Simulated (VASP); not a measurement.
Write the native input for VASP 6.6.1 that does the following.

```yaml
Task: single point
Functional: PBE
Potentials_or_basis: VASP PAW PBE potentials, release 64 (La, Al, N)
Cutoff: 600 eV
k_mesh: 4 × 4 × 4
Occupations: gaussian, width 0.2 eV
Spin: no spin polarisation
Dipole_correction: no
Further_INCAR_settings: ALGO = Normal; EDIFF = 1e-06; NBANDS = 24
```

The structure of LaAl3N2 lies in POSCAR:

```
LaAl3N2
1.0
    2.7380428787     -5.9634892347      0.0000000000
    2.7380428787      5.9634892347      0.0000000000
    0.0000000000      0.0000000000      2.8352203712
La Al N
1 3 2
Direct
    0.5000000000      0.5000000000      0.0000000000
    0.2170968475      0.7829031525      0.0000000000
    0.7829031525      0.2170968475      0.0000000000
    0.0000000000      0.0000000000      0.5000000000
    0.0000000000      0.5000000000      0.5000000000
    0.5000000000      0.0000000000      0.5000000000
```

The cell was generated, and may not be a known phase.

These files were run (other wordings do the same):

INCAR

```
SYSTEM = LaAl3N2
ALGO = Normal
EDIFF = 1E-6
ENCUT = 600
GGA = PE
GGA_COMPAT = .False.
ISIF = 2
ISMEAR = 0
LASPH = .True.
LCHARG = .True.
LELF = .True.
LMAXMIX = 6
LREAL = .False.
LVHAR = .True.
LWAVE = .False.
NBANDS = 24
NELM = 200
PREC = Accurate
SIGMA = 0.2
```

KPOINTS

```
k-points
0
Gamma
  4 4 4
  0 0 0
```

Potentials or basis: VASP PAW PBE potentials, release 64 (La, Al, N).

Command:

```console
$ cat potpaw_PBE.64/La/POTCAR potpaw_PBE.64/Al/POTCAR potpaw_PBE.64/N/POTCAR > POTCAR
$ mpirun -np 1 vasp_std > vasp.out
```

Results of the run:

```yaml
Pressure: -0.5 GPa
Largest_force: 0.005 eV/Å
Band_gap_on_the_k_mesh: zero (bands 15 and 16 overlap by 1.18 eV)
```

Caveat: the k points lie up to 0.55 Å⁻¹ apart, too coarse for converged energies and pressures of a metal; spin-orbit coupling is left out, which moves the levels of the heavy elements.

Run time: 110 s on 1 thread of Intel Xeon 8481C, on a shared host, peak memory 0.28 GiB.
